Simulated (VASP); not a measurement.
# Ga (C2/c) in VASP: a series of runs, part 2 of 3

VASP 6.6.1. The steps go on from the part before.

## 4. Electric field gradients, PBEsol (19.66 Å³/atom)

This run uses another cell than the first one, of 19.66 Å³/atom.

File INCAR:

```
PREC = Accurate
ENCUT = 520
EDIFF = 1E-8
ISMEAR = -1
SIGMA = 0.03
LREAL = False
LASPH = True
NELM = 80
ALGO = Normal
ISIF = 2
LWAVE = False
LCHARG = False
GGA = PS
LEFG = True
NBANDS = 20
```

File KPOINTS:

```
regular mesh
0
Gamma
  14 14 11
```

File POSCAR:

```
Ga
1.0
    1.4101245334     -4.1054710295      0.0000000000
    1.4101245334      4.1054710295      0.0000000000
   -0.1197535260      0.0000000000      3.3952393258
Ga
2
Direct
    0.8690000000      0.1310000000      0.2500000000
    0.1310000000      0.8690000000      0.7500000000
```

Potentials or basis: VASP PAW PBE potentials, release 64 (Ga_d).

Command:

```bash
$ cat potpaw_PBE.64/Ga_d/POTCAR > POTCAR
$ mpirun -np 1 vasp_std > vasp.out
```

OUTCAR:

```text
PREC = Accurate
   ENCUT = 520
   EDIFF = 1E-8
   ISMEAR = -1
   LREAL = False
   LASPH = True
   NELM = 80
   ISIF = 2
   GGA = PS

 ion  position               nearest neighbor table
   1  0.869  0.131  0.250-   2 2.74   2 2.74   2 2.92   2 2.92
   2  0.131  0.869  0.750-   1 2.74   1 2.74   1 2.92   1 2.92

  LATTYP: Found a base centered monoclinic cell.
 ALAT       =     2.8202490668
 B/A-ratio  =     2.9114244397
 C/A-ratio  =     1.2046278548
 COS(beta)  =    -0.0352490928

  Lattice vectors:

 A1 = (   1.4101245334,  -4.1054710295,   0.0000000000)
 A2 = (   1.4101245334,   4.1054710295,   0.0000000000)
 A3 = (  -0.1197535260,   0.0000000000,   3.3952393258)

Analysis of symmetry for initial positions (statically):
=====================================================================
 Subroutine PRICEL returns:
 Original cell was already a primitive cell.

 Routine SETGRP: Setting up the symmetry group for a
 base centered monoclinic supercell.

 Subroutine GETGRP returns: Found  4 space group operations
 (whereof  2 operations were pure point group operations)
 out of a pool of  4 trial point group operations.

The static configuration has the point symmetry S_2 .
 The point group associated with its full space group is C_2h.

Analysis of symmetry for dynamics (positions and initial velocities):
=====================================================================
 Subroutine PRICEL returns:
 Original cell was already a primitive cell.

 Routine SETGRP: Setting up the symmetry group for a
 base centered monoclinic supercell.

 Subroutine GETGRP returns: Found  4 space group operations
[... 157 lines left out ...]

 k-point     1 :       0.0000    0.0000    0.0000
  band No.  band energies     occupation
      1     -10.0479      2.00000
      2     -10.0358      2.00000
      3     -10.0085      2.00000
      4      -9.9815      2.00000
      5      -9.7477      2.00000
      6      -9.7457      2.00000
[... 541 lines left out ...]
     19      15.7332      0.00000
     20      16.9095      0.00000

 [... further k-points ...]

------------------------ aborting loop because EDIFF is reached ----------------------------------------

  FORCE on cell =-STRESS in cart. coord.  units (eV):
  Direction    XX          YY          ZZ          XY          YZ          ZX
  --------------------------------------------------------------------------------------
  -------------------------------------------------------------------------------------
  Total       -1.0703247     -1.0627802     -1.0833159      0.0000000      0.0000000     -0.0125719
  in kB      -43.6219689    -43.3144891    -44.1514384      0.0000000      0.0000000     -0.5123784
  external PRESSURE =     -43.6959655 kB  Pullay stress =       0.0000000 kB

 VOLUME and BASIS-vectors are now :
 -----------------------------------------------------------------------------
  energy-cutoff  :      520.00
  volume of cell :       39.31
      direct lattice vectors                 reciprocal lattice vectors
     1.410124533 -4.105471030  0.000000000     0.354578612 -0.121788705  0.012506346
     1.410124533  4.105471030  0.000000000     0.354578612  0.121788705  0.012506346
    -0.119753526  0.000000000  3.395239326     0.000000000  0.000000000  0.294530048

 POSITION                                       TOTAL-FORCE (eV/Angst)
 -----------------------------------------------------------------------------------
      1.38019     -3.02984      0.84881         0.000000      0.151569     -0.000000
      1.32031      3.02984      2.54643        -0.000000     -0.151569      0.000000
 -----------------------------------------------------------------------------------
    total drift:                                0.000000      0.000000     -0.000000

  FREE ENERGIE OF THE ION-ELECTRON SYSTEM (eV)
  ---------------------------------------------------
  free  energy   TOTEN  =        -6.6294819493 eV

  energy  without entropy=       -6.6275562321  energy(sigma->0) =       -6.62851909

 Electric field gradients (V/A^2)
---------------------------------------------------------------------
 ion       V_xx      V_yy      V_zz      V_xy      V_xz      V_yz
---------------------------------------------------------------------
   1      -5.611   -16.901    22.513     0.000    -2.303    -0.000
   2      -5.611   -16.901    22.513     0.000    -2.303    -0.000
---------------------------------------------------------------------

 Electric field gradients after diagonalization (V/A^2)
 (convention: |V_zz| > |V_xx| > |V_yy|)
----------------------------------------------------------------------
 ion       V_xx      V_yy      V_zz     asymmetry (V_yy - V_xx)/ V_zz
----------------------------------------------------------------------
   1     -16.901    -5.799    22.700       0.489
   2     -16.901    -5.799    22.700       0.489
----------------------------------------------------------------------

           NMR quadrupolar parameters

 Cq : quadrupolar parameter    Cq=e*Q*V_zz/h
 eta: asymmetry parameters     (V_yy - V_xx)/ V_zz
 Q  : nuclear electric quadrupole moment in mb (millibarn)
----------------------------------------------------------------------
 ion       Cq(MHz)       eta       Q (mb)
----------------------------------------------------------------------
   1       0.055       0.489       1.000
   2       0.055       0.489       1.000
----------------------------------------------------------------------
```

OSZICAR:

```text
N       E                     dE             d eps       ncg     rms          rms(c)
DAV:   1     0.132397876990E+03    0.13240E+03   -0.13239E+04 24296   0.241E+03
DAV:   2     0.506922462765E+01   -0.12733E+03   -0.12415E+03 24080   0.384E+02
DAV:   3    -0.652613120707E+01   -0.11595E+02   -0.11541E+02 26320   0.952E+01
DAV:   4    -0.670589996614E+01   -0.17977E+00   -0.17967E+00 26640   0.131E+01
DAV:   5    -0.670888332816E+01   -0.29834E-02   -0.29832E-02 26584   0.167E+00    0.142E+00
DAV:   6    -0.664266461111E+01    0.66219E-01   -0.13356E-01 31312   0.590E+00    0.690E-01
DAV:   7    -0.663103013059E+01    0.11634E-01   -0.20842E-02 33184   0.193E+00    0.213E-01
DAV:   8    -0.662946948210E+01    0.15606E-02   -0.22880E-03 25796   0.664E-01    0.154E-02
DAV:   9    -0.662948104399E+01   -0.11562E-04   -0.91981E-05 26836   0.962E-02    0.724E-03
DAV:  10    -0.662948181203E+01   -0.76804E-06   -0.56378E-06 25844   0.273E-02    0.215E-03
DAV:  11    -0.662948195780E+01   -0.14577E-06   -0.51869E-07 27808   0.806E-03    0.498E-04
DAV:  12    -0.662948194932E+01    0.84810E-08   -0.77902E-08 26916   0.386E-03
   1 F= -.66294819E+01 E0= -.66285191E+01  d E =-.192572E-02
```

Run time: 10 min. Hardware: 1 thread of AMD EPYC (Zen 3), shared host; peak memory 0.43 GiB.

Results:

```yaml
Free_energy: -6.6295 eV
Pressure: -4.4 GPa
Largest_force: 0.152 eV/Å
Band_gap_on_the_k_mesh: zero (bands 13 and 14 overlap by 7.62 eV)
Largest_electric_field_gradient_by_atom: Ga +22.7 V/Å²
```

Forces in eV/Å, atoms in the order of the input:
```
Ga   0.000  0.152  0.000
Ga   0.000 -0.152  0.000
```

Levels at points of the mesh, in eV from the Fermi level:
```tsv
k point	band 11	band 12	band 13	band 14	band 15	band 16
(0.00, 0.00, 0.00)	-10.79	-1.92	-1.79	1.62	5.34	9.27
(0.50, 0.00, 0.00)	-5.92	-4.78	-1.22	-0.10	5.51	6.25
(0.50, 0.50, 0.00)	-8.75	-8.28	3.87	4.41	5.49	5.72
```

Electric field gradients, principal values (V/Å²):
| atom | least | middle | greatest (by size) |
| --- | --- | --- | --- |
| 1 Ga | -5.799 | -16.901 | 22.700 |
| 2 Ga | -5.799 | -16.901 | 22.700 |

Caveat: the cell stands under tension; without QUAD_EFG the Cq values of the log hold for a quadrupole moment of 1 mb, not for the nuclei; the PAW data sets were made with another functional, which shifts forces and pressure a little.

## 5. Electric field gradients, PBEsol (zz strain of -3 %)

File INCAR:

```
PREC     = Accurate       # precision mode
ENCUT    = 520            # plane-wave cutoff, eV
EDIFF    = 1E-8           # SCF threshold, eV
ISMEAR   = -1             # smearing method
SIGMA    = 0.03           # smearing width, eV
LREAL    = F              # projectors in reciprocal space
LASPH    = T              # aspherical terms in the spheres
NELM     = 80             # most SCF steps
ALGO     = Normal         # electronic algorithm
ISIF     = 2              # what is computed and relaxed
LWAVE    = F              # write WAVECAR
LCHARG   = F              # write CHGCAR
GGA      = PS             # functional
LEFG     = T            
NBANDS   = 20             # bands
```

File KPOINTS:

```
Automatic mesh
0
Gamma
  14 14 11
```

File POSCAR:

```
Ga
1.0
    1.3830000000     -4.0265000000      0.0000000000
    1.3830000000      4.0265000000      0.0000000000
   -0.1174500000      0.0000000000      3.2300321000
Ga
2
Direct
    0.8690000000      0.1310000000      0.2500000000
    0.1310000000      0.8690000000      0.7500000000
```

Potentials or basis: VASP PAW PBE potentials, release 64 (Ga_d).

Command:

```bash
$ cat potpaw_PBE.64/Ga_d/POTCAR > POTCAR
$ mpirun -np 1 vasp_std > vasp.out
```

OUTCAR:

```text
PREC = Accurate
   ENCUT = 520
   EDIFF = 1E-8
   ISMEAR = -1
   LREAL = F
   LASPH = T
   NELM = 80
   ISIF = 2
   GGA = PS

 ion  position               nearest neighbor table
   1  0.869  0.131  0.250-   2 2.66   2 2.66   2 2.83   2 2.83   2 2.89   2 2.89
   2  0.131  0.869  0.750-   1 2.66   1 2.66   1 2.83   1 2.83   1 2.89   1 2.89

  LATTYP: Found a base centered monoclinic cell.
 ALAT       =     2.7660000000
 B/A-ratio  =     2.9114244396
 C/A-ratio  =     1.1685346151
 COS(beta)  =    -0.0363378530

  Lattice vectors:

 A1 = (   1.3830000000,  -4.0265000000,   0.0000000000)
 A2 = (   1.3830000000,   4.0265000000,   0.0000000000)
 A3 = (  -0.1174500000,   0.0000000000,   3.2300321000)

Analysis of symmetry for initial positions (statically):
=====================================================================
 Subroutine PRICEL returns:
 Original cell was already a primitive cell.

 Routine SETGRP: Setting up the symmetry group for a
 base centered monoclinic supercell.

 Subroutine GETGRP returns: Found  4 space group operations
 (whereof  2 operations were pure point group operations)
 out of a pool of  4 trial point group operations.

The static configuration has the point symmetry S_2 .
 The point group associated with its full space group is C_2h.

Analysis of symmetry for dynamics (positions and initial velocities):
=====================================================================
 Subroutine PRICEL returns:
 Original cell was already a primitive cell.

 Routine SETGRP: Setting up the symmetry group for a
 base centered monoclinic supercell.

 Subroutine GETGRP returns: Found  4 space group operations
[... 159 lines left out ...]
  band No.  band energies     occupation
      1      -9.3397      2.00000
      2      -9.3355      2.00000
      3      -9.2848      2.00000
      4      -9.2641      2.00000
      5      -8.9834      2.00000
      6      -8.9766      2.00000
[... 541 lines left out ...]
     19      17.7398      0.00000
     20      18.7788      0.00000

 [... further k-points ...]

------------------------ aborting loop because EDIFF is reached ----------------------------------------

  FORCE on cell =-STRESS in cart. coord.  units (eV):
  Direction    XX          YY          ZZ          XY          YZ          ZX
  --------------------------------------------------------------------------------------
  -------------------------------------------------------------------------------------
  Total       -0.0546960     -0.1172127      0.1156110      0.0000000      0.0000000      0.0202951
  in kB       -2.4360130     -5.2203370      5.1489997      0.0000000      0.0000000      0.9038877
  external PRESSURE =      -0.8357835 kB  Pullay stress =       0.0000000 kB

 VOLUME and BASIS-vectors are now :
 -----------------------------------------------------------------------------
  energy-cutoff  :      520.00
  volume of cell :       35.97
      direct lattice vectors                 reciprocal lattice vectors
     1.383000000 -4.026500000  0.000000000     0.361532899 -0.124177325  0.013146011
     1.383000000  4.026500000  0.000000000     0.361532899  0.124177325  0.013146011
    -0.117450000  0.000000000  3.230032100     0.000000000  0.000000000  0.309594446

 POSITION                                       TOTAL-FORCE (eV/Angst)
 -----------------------------------------------------------------------------------
      1.35364     -2.97156      0.80751        -0.000000      0.225666     -0.000000
      1.29491      2.97156      2.42252         0.000000     -0.225666      0.000000
 -----------------------------------------------------------------------------------
    total drift:                                0.000000      0.000000     -0.000000

  FREE ENERGIE OF THE ION-ELECTRON SYSTEM (eV)
  ---------------------------------------------------
  free  energy   TOTEN  =        -6.6786891335 eV

  energy  without entropy=       -6.6769404067  energy(sigma->0) =       -6.67781477

 Electric field gradients (V/A^2)
---------------------------------------------------------------------
 ion       V_xx      V_yy      V_zz      V_xy      V_xz      V_yz
---------------------------------------------------------------------
   1      -4.752   -18.667    23.419     0.000    -3.292     0.000
   2      -4.752   -18.667    23.419     0.000    -3.292     0.000
---------------------------------------------------------------------

 Electric field gradients after diagonalization (V/A^2)
 (convention: |V_zz| > |V_xx| > |V_yy|)
----------------------------------------------------------------------
 ion       V_xx      V_yy      V_zz     asymmetry (V_yy - V_xx)/ V_zz
----------------------------------------------------------------------
   1     -18.667    -5.132    23.799       0.569
   2     -18.667    -5.132    23.799       0.569
----------------------------------------------------------------------

           NMR quadrupolar parameters

 Cq : quadrupolar parameter    Cq=e*Q*V_zz/h
 eta: asymmetry parameters     (V_yy - V_xx)/ V_zz
 Q  : nuclear electric quadrupole moment in mb (millibarn)
----------------------------------------------------------------------
 ion       Cq(MHz)       eta       Q (mb)
----------------------------------------------------------------------
   1       0.058       0.569       1.000
   2       0.058       0.569       1.000
----------------------------------------------------------------------
```

OSZICAR:

```text
N       E                     dE             d eps       ncg     rms          rms(c)
DAV:   1     0.129793861637E+03    0.12979E+03   -0.13187E+04 24648   0.248E+03
DAV:   2     0.448404282840E+01   -0.12531E+03   -0.12214E+03 24016   0.383E+02
DAV:   3    -0.660818067922E+01   -0.11092E+02   -0.11035E+02 26204   0.941E+01
DAV:   4    -0.677077939345E+01   -0.16260E+00   -0.16250E+00 26876   0.126E+01
DAV:   5    -0.677349142325E+01   -0.27120E-02   -0.27119E-02 26500   0.159E+00    0.160E+00
DAV:   6    -0.669511310012E+01    0.78378E-01   -0.14901E-01 30808   0.664E+00    0.765E-01
DAV:   7    -0.668065092401E+01    0.14462E-01   -0.23029E-02 33700   0.214E+00    0.229E-01
DAV:   8    -0.667867666018E+01    0.19743E-02   -0.26003E-03 25984   0.723E-01    0.158E-02
DAV:   9    -0.667868823091E+01   -0.11571E-04   -0.10256E-04 27000   0.103E-01    0.790E-03
DAV:  10    -0.667868896798E+01   -0.73707E-06   -0.55445E-06 25936   0.272E-02    0.240E-03
DAV:  11    -0.667868913631E+01   -0.16833E-06   -0.53100E-07 28164   0.873E-03    0.560E-04
DAV:  12    -0.667868913354E+01    0.27649E-08   -0.89997E-08 27132   0.447E-03
   1 F= -.66786891E+01 E0= -.66778148E+01  d E =-.174873E-02
```

Run time: 4 min. Hardware: 1 thread of Intel Xeon (Emerald Rapids), shared host; peak memory 0.43 GiB.

Results:

```
Free energy                             : -6.6787 eV
Pressure                                : -0.1 GPa
Largest force                           : 0.226 eV/Å
Band gap on the k mesh                  : zero (bands 13 and 14 overlap by 8.57 eV)
Largest electric field gradient by atom : Ga +23.8 V/Å²
```

Forces in eV/Å, atoms in the order of the input:
```
Ga   0.000  0.226  0.000
Ga   0.000 -0.226  0.000
```

Stress tensor (GPa, compression positive):
```
-0.24  0.00  0.09
 0.00 -0.52  0.00
 0.09  0.00  0.51
```

Electric field gradients, principal values (V/Å²):
```csv
atom,least,middle,greatest (by size)
1 Ga,-5.132,-18.667,23.799
2 Ga,-5.132,-18.667,23.799
```

Caveat: the cell differs from its parent crystal (zz strain of -3 %); without QUAD_EFG the Cq values of the log hold for a quadrupole moment of 1 mb, not for the nuclei; the PAW data sets were made with another functional, which shifts forces and pressure a little.

[end of part 2 of 3]
